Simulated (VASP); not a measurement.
# BeZn4O (F-43m) in VASP: further runs

The runs below take BeZn4O through single point, with PBE.

Program: VASP 6.6.1. These are calculated values, not measurements. Logs are shortened: lines on timing, memory, paths and dates and some standing lists are left out, and cuts for length are marked.

## (1) The cell of the first run

It takes space group F-43m (No. 216, cubic). The conventional cell has a = 6.957 Å, b = 6.957 Å, c = 6.957 Å, α = 90.00°, β = 90.00°, γ = 90.00°. Within 3.8 Å of Be (site symmetry -43m) lie 12 Zn at 2.88 Å and 4 O at 3.01 Å. Zn (site symmetry 3m) has 6 Zn at 2.46 Å and 3 Be at 2.88 Å and 3 O at 2.88 Å within 3.2 Å. Within 3.8 Å of O (site symmetry -43m) lie 12 Zn at 2.88 Å and 4 Be at 3.01 Å.

## (2) Single point, PBE

Contents of INCAR:

```
PREC     = Accurate       # precision mode
ENCUT    = 600            # plane-wave cutoff, eV
EDIFF    = 1E-6           # SCF threshold, eV
ISMEAR   = 0              # smearing method
SIGMA    = 0.2            # smearing width, eV
LREAL    = F              # projectors in reciprocal space
LASPH    = T              # aspherical terms in the spheres
NELM     = 120            # most SCF steps
ALGO     = Normal         # electronic algorithm
ISIF     = 2              # what is computed and relaxed
LWAVE    = F              # write WAVECAR
LCHARG   = T              # write CHGCAR
GGA      = PE             # functional
LELF     = T              # ELF
LVHAR    = T            
NBANDS   = 37             # bands
GGA_COMPAT= F
```

Contents of KPOINTS:

```
Automatic mesh
0
Gamma
  4 4 4
```

Contents of POSCAR:

```
BeZn4O
1.0
    0.0000000000      3.4784194100      3.4784194100
    3.4784194100      0.0000000000      3.4784194100
    3.4784194100      3.4784194100      0.0000000000
Be Zn O
1 4 1
Direct
    0.7500000000      0.7500000000      0.7500000000
    0.8745670025      0.3751443325      0.3751443325
    0.3751443325      0.3751443325      0.3751443325
    0.3751443325      0.8745670025      0.3751443325
    0.3751443325      0.3751443325      0.8745670025
    0.0000000000      0.0000000000      0.0000000000
```

Potentials or basis: VASP PAW PBE potentials, release 64 (Be, Zn, O).

Run with:

```console
cat potpaw_PBE.64/Be/POTCAR potpaw_PBE.64/Zn/POTCAR potpaw_PBE.64/O/POTCAR > POTCAR
mpirun -np 1 vasp_std > vasp.out
```

OUTCAR:

```text
PREC = Accurate
   ENCUT = 600
   EDIFF = 1E-6
   ISMEAR = 0
   LREAL = F
   LASPH = T
   NELM = 120
   ISIF = 2
   GGA = PE

 ion  position               nearest neighbor table
   1  0.750  0.750  0.750-
   2  0.875  0.375  0.375-   3 2.46   4 2.46   5 2.46   3 2.46   5 2.46   4 2.46
   3  0.375  0.375  0.375-   2 2.46   4 2.46   5 2.46   5 2.46   4 2.46   2 2.46
   4  0.375  0.875  0.375-   2 2.46   3 2.46   5 2.46   5 2.46   3 2.46   2 2.46
   5  0.375  0.375  0.875-   2 2.46   3 2.46   4 2.46   3 2.46   4 2.46   2 2.46
   6  0.000  0.000  0.000-

  LATTYP: Found a face centered cubic cell.
 ALAT       =     6.9568388200

  Lattice vectors:

 A1 = (   0.0000000000,   3.4784194100,   3.4784194100)
 A2 = (   3.4784194100,   0.0000000000,   3.4784194100)
 A3 = (   3.4784194100,   3.4784194100,   0.0000000000)

Analysis of symmetry for initial positions (statically):
=====================================================================
 Subroutine PRICEL returns:
 Original cell was already a primitive cell.

 Routine SETGRP: Setting up the symmetry group for a
 face centered cubic supercell.

 Subroutine GETGRP returns: Found 24 space group operations
 (whereof 24 operations were pure point group operations)
 out of a pool of 48 trial point group operations.

The static configuration has the point symmetry T_d .

Analysis of symmetry for dynamics (positions and initial velocities):
=====================================================================
 Subroutine PRICEL returns:
 Original cell was already a primitive cell.

 Routine SETGRP: Setting up the symmetry group for a
 face centered cubic supercell.

 Subroutine GETGRP returns: Found 24 space group operations
 (whereof 24 operations were pure point group operations)
 out of a pool of 48 trial point group operations.

The dynamic configuration has the point symmetry T_d .

 Subroutine INISYM returns: Found 24 space group operations
 (whereof 24 operations are pure point group operations),
 and found     1 'primitive' translations

----------------------------------------------------------------------------------------

                                     Primitive cell

  volume of cell :      84.1736

[... 78 lines left out ...]
   NELM   =    120;   NELMIN=  2; NELMDL= -5     # of ELM steps
   EDIFF  = 0.1E-05   stopping-criterion for ELM
   LREAL  =      F    real-space projection
   EDIFFG = 0.1E-04   stopping-criterion for IOM
   NSW    =      0    number of steps for IOM
   IBRION =     -1    ionic relax: 0-MD 1-quasi-New 2-CG
   NFREE  =      0    steps in history (QN), initial steepest desc. (CG)
   ISIF   =      2    stress and relaxation
   ISYM   =      2    0-nonsym 1-usesym 2-fastsym
   POTIM  = 0.5000    time-step for ionic-motion
   TEBEG  =    0.0;   TEEND  =   0.0 temperature during run
   PSTRESS=    0.0 pullay stress
   NELECT =      56.0000    total number of electrons
   NUPDOWN=      -1.0000    fix difference up-down
   EMIN   =  10.00;   EMAX   =-10.00  energy-range for DOS
   EFERMI =   0.00;   METHOD = LEGACY
   ISMEAR =     0;   SIGMA  =   0.20  broadening in eV -4-tet -1-fermi 0-gaus
   EFERMI_NEDOS =   21; number of points for ismear=-14 and -15
   IALGO  =     38    algorithm
   IMIX   =      4    mixing-type and parameters
     AMIX     =   0.40;   BMIX     =  1.00
     AMIX_MAG =   1.60;   BMIX_MAG =  1.00
  volume/ion in A,a.u.               =      14.03        94.67
  Fermi-wavevector in a.u.,A,eV,Ry     =   1.429154  2.700709 27.789626  2.042480
  Thomas-Fermi vector in A             =   2.549138
   LORBIT       =      0    0 simple, 1 ext, 2 COOP (PROOUT), +10 PAW based schemes
   GGA     = PE    functional components
   LHFCALC =     F    Hartree Fock is set to
   AEXX    =    0.0000 exact exchange contribution
   IVDW    =     0    specifies the selected vdW correction
   LEPSILON=     F    determine dielectric tensor
   LRPA    =     F    only Hartree local field effects (RPA)
 non-spin polarized calculation
 Gauss-broadening in eV      SIGMA  =   0.20
  energy-cutoff  :      600.00
  volume of cell :       84.17
 maximum number of plane-waves:      2826
   NGX = 19   NGY = 19   NGZ = 19

 number of electron      55.9999984 magnetization

 Free energy of the ion-electron system (eV)
  ---------------------------------------------------
  ext. energy  EPLUGINS =         0.00000000
  ---------------------------------------------------
  free energy    TOTEN  =       -10.40962198 eV

  energy without entropy =      -10.27185538  energy(sigma->0) =      -10.34073868

 E-fermi :   2.4269     XC(G=0): -10.9524

 val. band max:        2.3830755825   @ k =   0.5000   0.2500   0.0000
 cond. band min:       2.4683331038   @ k =   0.5000   0.2500   0.0000
 fundamental gap:      0.0852575213
 Fermi energy:         2.4269282596

 k-point     1 :       0.0000    0.0000    0.0000
  band No.  band energies     occupation
      1     -14.0469      2.00000
      2      -7.5078      2.00000
      3      -5.9823      2.00000
      4      -5.9823      2.00000
      5      -5.9823      2.00000
      6      -5.6473      2.00000
[... 309 lines left out ...]
     36       9.4222      0.00000
     37      10.5258      0.00000

------------------------ aborting loop because EDIFF is reached ----------------------------------------

  FORCE on cell =-STRESS in cart. coord.  units (eV):
  Direction    XX          YY          ZZ          XY          YZ          ZX
  --------------------------------------------------------------------------------------
  -------------------------------------------------------------------------------------
  Total        0.4976064      0.4976064      0.4976064      0.0000000      0.0000000      0.0000000
  in kB        9.4715423      9.4715423      9.4715423      0.0000000      0.0000000      0.0000000
  external PRESSURE =       9.4715423 kB  Pullay stress =       0.0000000 kB

 VOLUME and BASIS-vectors are now :
 -----------------------------------------------------------------------------
  energy-cutoff  :      600.00
  volume of cell :       84.17
      direct lattice vectors                 reciprocal lattice vectors
     0.000000000  3.478419410  3.478419410    -0.143743448  0.143743448  0.143743448
     3.478419410  0.000000000  3.478419410     0.143743448 -0.143743448  0.143743448
     3.478419410  3.478419410  0.000000000     0.143743448  0.143743448 -0.143743448

 POSITION                                       TOTAL-FORCE (eV/Angst)
 -----------------------------------------------------------------------------------
      5.21763      5.21763      5.21763        -0.000000     -0.000000     -0.000000
      2.60982      4.34702      4.34702         0.004647     -0.004647     -0.004647
      2.60982      2.60982      2.60982         0.004647      0.004647      0.004647
      4.34702      2.60982      4.34702        -0.004647      0.004647     -0.004647
      4.34702      4.34702      2.60982        -0.004647     -0.004647      0.004647
      0.00000      0.00000      0.00000        -0.000000     -0.000000     -0.000000
 -----------------------------------------------------------------------------------
    total drift:                               -0.000000     -0.000000     -0.000000

  FREE ENERGIE OF THE ION-ELECTRON SYSTEM (eV)
  ---------------------------------------------------
  free  energy   TOTEN  =       -10.4096219814 eV

  energy  without entropy=      -10.2718553832  energy(sigma->0) =      -10.34073868
```

stdout:

```text
POSCAR found type information on POSCAR BeZnO
 POSCAR found :  3 types and       6 ions
 scaLAPACK will be used
 LDA part: xc-table for (Slater+PW92), standard interpolation
 POSCAR, INCAR and KPOINTS ok, starting setup
 FFT: planning ... GRIDC
 FFT: planning ... GRID_SOFT
 FFT: planning ... GRID
 WAVECAR not read
 entering main loop
```

Run time: 25 s. Hardware: 1 thread of AMD EPYC 9R45 (Zen 5), shared host; peak memory 0.21 GiB.

Results:

```yaml
Free_energy: -10.4096 eV
Pressure: 0.9 GPa
Largest_force: 0.008 eV/Å
Band_gap_on_the_k_mesh: zero (band 28 reaches 2.67 eV, above the bottom of band 29 at 1.99 eV)
```

Forces on the atoms (eV/Å):
```
Be   0.000  0.000  0.000
Zn   0.005 -0.005 -0.005
Zn   0.005  0.005  0.005
Zn  -0.005  0.005 -0.005
Zn  -0.005 -0.005  0.005
O    0.000  0.000  0.000
```

Caveat: the k points lie up to 0.39 Å⁻¹ apart.

## (3) Single point, PBE

Contents of INCAR:

```
SYSTEM = BeZn4O
PREC = Accurate
ENCUT = 600
EDIFF = 1E-6
ISMEAR = 0
SIGMA = 0.2
LREAL = .False.
LASPH = .True.
NELM = 120
ALGO = Normal
ISIF = 2
LWAVE = .False.
LCHARG = .True.
GGA = PE
LELF = .True.
LVHAR = .True.
NBANDS = 37
GGA_COMPAT = .False.
```

Contents of KPOINTS:

```
Automatic mesh
0
Gamma
  4 4 4
  0 0 0
```

Contents of POSCAR:

```
BeZn4O
1.0
    0.0000000000      3.4769176025      3.4769176025
    3.4769176025      0.0000000000      3.4769176025
    3.4769176025      3.4769176025      0.0000000000
Be Zn O
1 4 1
Direct
    0.0000000000      0.0000000000      0.0000000000
    0.8753835686      0.3748721438      0.3748721438
    0.3748721438      0.3748721438      0.3748721438
    0.3748721438      0.8753835686      0.3748721438
    0.3748721438      0.3748721438      0.8753835686
    0.7500000000      0.7500000000      0.7500000000
```

Potentials or basis: VASP PAW PBE potentials, release 64 (Be, Zn, O).

Run with:

```console
cat potpaw_PBE.64/Be/POTCAR potpaw_PBE.64/Zn/POTCAR potpaw_PBE.64/O/POTCAR > POTCAR
mpirun -np 1 vasp_std > vasp.out
```

Run time: 26 s. Hardware: 1 thread of AMD EPYC 9R45 (Zen 5), shared host; peak memory 0.21 GiB.

The run converged. Its results:

```
Free energy            : -10.4089 eV
Pressure               : 1.1 GPa
Largest force          : 0.014 eV/Å
Band gap on the k mesh : zero (band 28 reaches 2.68 eV, above the bottom of band 29 at 2.00 eV)
```

Forces on the atoms (eV/Å):
```
Be   0.000  0.000  0.000
Zn  -0.008  0.008  0.008
Zn  -0.008 -0.008 -0.008
Zn   0.008 -0.008  0.008
Zn   0.008  0.008 -0.008
O    0.000  0.000  0.000
```

Levels at points of the mesh, in eV from the Fermi level:
```csv
k point,band 25,band 26,band 27,band 28,band 29,band 30,band 31,band 32
"(0.00, 0.00, 0.00)",-2.41,-2.20,-0.06,-0.06,-0.06,1.96,2.40,2.40
"(0.50, 0.00, 0.00)",-2.63,-2.23,-0.46,-0.43,-0.43,2.14,2.14,3.17
"(0.50, 0.50, 0.00)",-3.61,-2.65,-0.45,0.25,0.25,0.69,5.87,5.87
```

Caveat: the k points lie up to 0.39 Å⁻¹ apart.
